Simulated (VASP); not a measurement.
Wanted: the native input for a VASP 6.6.1 run.

```yaml
Task: single point
Functional: PBE
Dispersion: D3(BJ)
Potentials_or_basis: VASP PAW PBE potentials, release 64 (Sn_d, O_h)
Cutoff: 1000 eV
k_mesh: 7 × 7 × 1
Occupations: gaussian, width 0.05 eV
Spin: no spin polarisation
Dipole_correction: yes
Further_INCAR_settings: ALGO = Normal; EDIFF = 1e-06; NBANDS = 50; NELMDL = -8
```

The structure of SnO lies in POSCAR:

```
SnO
1.0
    3.8201526160      0.0002954389      0.0000000000
   -0.0003145156      3.8201526145      0.0000000000
    0.0000000000      0.0000000000     22.2260756252
Sn O
4 4
Direct
    0.9999453016      0.9999453016      0.2024648920
    0.4999453016      0.4999453016      0.3087831576
    0.4999453016      0.4999453016      0.5202464892
   -0.0000546984     -0.0000546984      0.6265647548
    0.9999461184      0.4999461184      0.2556240248
    0.4999461184      0.9999461184      0.2556240248
    0.4999461184     -0.0000538816      0.5734056220
   -0.0000538816      0.4999461184      0.5734056220
```

The input as run:

INCAR

```
SYSTEM = SnO
  PREC = Accurate
  ENCUT = 1000
  EDIFF = 1E-6
  ISMEAR = 0
  SIGMA = 0.05
  LREAL = .FALSE.
  LASPH = .TRUE.
  NELM = 120
  ALGO = Normal
  ISIF = 2
  LWAVE = .FALSE.
  LCHARG = .FALSE.
  LDIPOL = .TRUE.
  IDIPOL = 3
  DIPOL = 0.5 0.5 0.415
  GGA = PE
  IVDW = 12
  NBANDS = 50
  GGA_COMPAT = .FALSE.
  NELMDL = -8
```

KPOINTS

```
Automatic mesh
0
G
  7 7 1
  0 0 0
```

Potentials or basis: VASP PAW PBE potentials, release 64 (Sn_d, O_h).

Command:

```console
$ cat potpaw_PBE.64/Sn_d/POTCAR potpaw_PBE.64/O_h/POTCAR > POTCAR
$ mpirun -np 1 vasp_std > vasp.out
```

It gave:

| Quantity | Value |
| --- | --- |
| Largest force | 0.108 eV/Å |
| Band gap on the k mesh | 2.63 eV (least direct gap 2.66 eV) |
| Dispersion energy per atom | -0.150 eV |

Caveat: spin-orbit coupling is left out, which moves the levels of the heavy elements.

It took 8.1 min on 1 thread of Intel(R) Xeon(R) 6975P-C (Granite Rapids), on a shared host, peak memory 0.91 GiB.
